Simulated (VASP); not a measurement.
Wanted: the native input for a VASP 6.6.1 run.

| Property | Result |
| --- | --- |
| Task | single point |
| Functional | PBE |
| Potentials or basis | VASP PAW PBE potentials, release 64 (C) |
| Cutoff | 600 eV |
| k mesh | 10 × 10 × 10 |
| Occupations | gaussian, width 0.02 eV |
| Spin | no spin polarisation |
| Dipole correction | no |
| Further INCAR settings | ALGO = Normal; EDIFF = 1e-06; NBANDS = 11 |

The structure of C lies in POSCAR:

```
C
1.0
    0.0000000000      1.7679449668      1.7496584458
    1.7679449668      0.0000000000      1.7496584458
    1.7679449668      1.7679449668      0.0000000000
C
2
Direct
    0.0000000000      0.0000000000      0.0000000000
    0.2500000000      0.2500000000      0.2500000000
```

This cell differs from its parent crystal: strained cell.

One way to write it, as run:

INCAR

```
PREC = Accurate
ENCUT = 600
EDIFF = 1E-6
ISMEAR = 0
SIGMA = 0.02
LREAL = F
LASPH = T
NELM = 120
ALGO = Normal
ISIF = 2
LWAVE = F
LCHARG = F
GGA = PE
NBANDS = 11
GGA_COMPAT = F
```

KPOINTS

```
Automatic mesh
0
Gamma
  10 10 10
```

Potentials or basis: VASP PAW PBE potentials, release 64 (C).

Launch:

```sh
$ cat potpaw_PBE.64/C/POTCAR > POTCAR
$ mpirun -np 1 vasp_std > vasp.out
```

It gave:

```json
{
 "Pressure": "19.0 GPa",
 "Band gap on the k mesh": "3.97 eV (least direct gap 5.50 eV)"
}
```

Caveat: the cell differs from its parent crystal (strained cell); the stress differs along the axes, from 16 to 26 GPa.

Run time: 10 s on 1 thread of Intel Xeon 8481C, on a shared host, peak memory 0.13 GiB.
